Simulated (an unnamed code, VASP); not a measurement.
One calculation of Sn3Se, two programs

```
Sn Se
1.0
     4.75273    0.00000    0.00000
     0.00000    4.75273    0.00000
     0.00000    0.00000    4.75273
Sn Se
3 1
Direct
  0.00000 0.56575 0.50000
  0.50000 0.06575 0.50000
  0.50000 0.56575 0.00000
  0.00000 0.00000 0.00000
```

Change from the starting cell: all Sn atoms moved +0.312 Å, as atom 1 along Cartesian [0 1 0].

Alike in both runs: task single point; functional PBE; k mesh 10 × 10 × 10; occupations gaussian, width 0.15 eV; no spin polarisation.

|  | VASP | unnamed code |
| --- | --- | --- |
| version | VASP 6.6.1 | unnamed code |
| potentials or method | VASP PAW PBE potentials, release 64 (Sn_d, Se) | scalar-relativistic, plane waves, PAW |
| plane-wave cutoff (eV) | 520 | 420 |
| valence electrons in the cell | 48 | 58 |

VASP gave:

```
gap on the k mesh at the Fermi level (eV)                     : none
pressure (GPa)                                                : 0.4
traceless stress, the component that is largest in VASP (GPa) : -0.40
rms of the force components (eV/Å)                            : 0.064
```

**Question.** Estimate the unnamed code's values.

**Answer.** gap on the k mesh at the Fermi level (eV): none; pressure (GPa): 0.4; traceless stress, the component that is largest in VASP (GPa): -0.40; rms of the force components (eV/Å): 0.063.

Atom by atom the forces differ by 0.001 eV/Å (rms over components). A gap of «none» marks a metal or a gap that the smearing closes. With one functional, cell and mesh, what is left measures potentials, basis and numerics. VASP's potentials hold 48 valence electrons a cell and the unnamed code's 58, so a difference there can come from the potentials and not from the codes.

How long it took:

- unnamed code: 35 s of wall time on 1 thread of an Intel Xeon Platinum 8259CL (Skylake/Cascade Lake), started by `dft run input.yaml --threads 1 --pin off --max-ram 2560MiB --backend cpu --events-out ev --progress --plain --runs-dir out`.

Each time is that of a single run on a shared host, so it is rough. A time includes anything else that the run computed. The unnamed code was a development build. These times show the scale of the cost.
